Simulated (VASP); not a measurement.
Here is a VASP 6.6.1 calculation.

The input INCAR:

```
PREC     = Accurate       # precision mode
ENCUT    = 520            # plane-wave cutoff, eV
EDIFF    = 1E-6           # SCF threshold, eV
ISMEAR   = 0              # smearing method
SIGMA    = 0.1            # smearing width, eV
LREAL    = Auto         
LASPH    = T              # aspherical terms in the spheres
NELM     = 60             # most SCF steps
ALGO     = Normal         # electronic algorithm
ISIF     = 2              # what is computed and relaxed
LWAVE    = F              # write WAVECAR
LCHARG   = F              # write CHGCAR
GGA      = PE             # functional
NBANDS   = 38             # bands
```

Contents of KPOINTS:

```
Automatic mesh
0
Gamma
  3 3 3
```

Contents of POSCAR:

```
Li16H
1.0
    6.9800000000      0.0000000000      0.0000000000
    0.0000000000      6.9800000000      0.0000000000
    0.0000000000      0.0000000000      6.9800000000
Li H
16 1
Direct
    0.0227208455     -0.0042307223      0.0001055998
    0.4757149868     -0.0038035622      0.0000931591
   -0.0178236373      0.5200754613     -0.0001148705
    0.0079681920      0.0075690970      0.5001102871
    0.2503072639      0.2542485337      0.2276874245
    0.5163240857      0.5203011369     -0.0001077879
    0.4913048870      0.0071774611      0.5000964367
    0.7503018503      0.2420987837      0.2412699877
   -0.0128775525      0.4853873021      0.4999981387
    0.2495955008      0.7294301876      0.2674421217
    0.2503177266      0.2544063435      0.7718507171
    0.5121340385      0.4860565866      0.4999998586
    0.7500033595      0.7645247151      0.2611299645
    0.7503104886      0.2419990087      0.7585159325
    0.2495920572      0.7294952226      0.7321256225
    0.7499964328      0.7647206798      0.7386747777
    0.2490917647      0.1264359448     -0.0003073596
```

Potentials or basis: VASP PAW PBE potentials, release 64 (Li_sv, H).

Run with:

```bash
$ cat potpaw_PBE.64/Li_sv/POTCAR potpaw_PBE.64/H/POTCAR > POTCAR
$ mpirun -np 1 vasp_std > vasp.out
```

(1) What does it give for the largest force?

Answers

(1) 0.012 eV/Å.

Timing: a run of the PBE single point behind this (17 atoms in its input) took 2 min (wall time) on one MPI rank of Intel Xeon 6975P-C (Granite Rapids). The host was shared, so the time is rough.
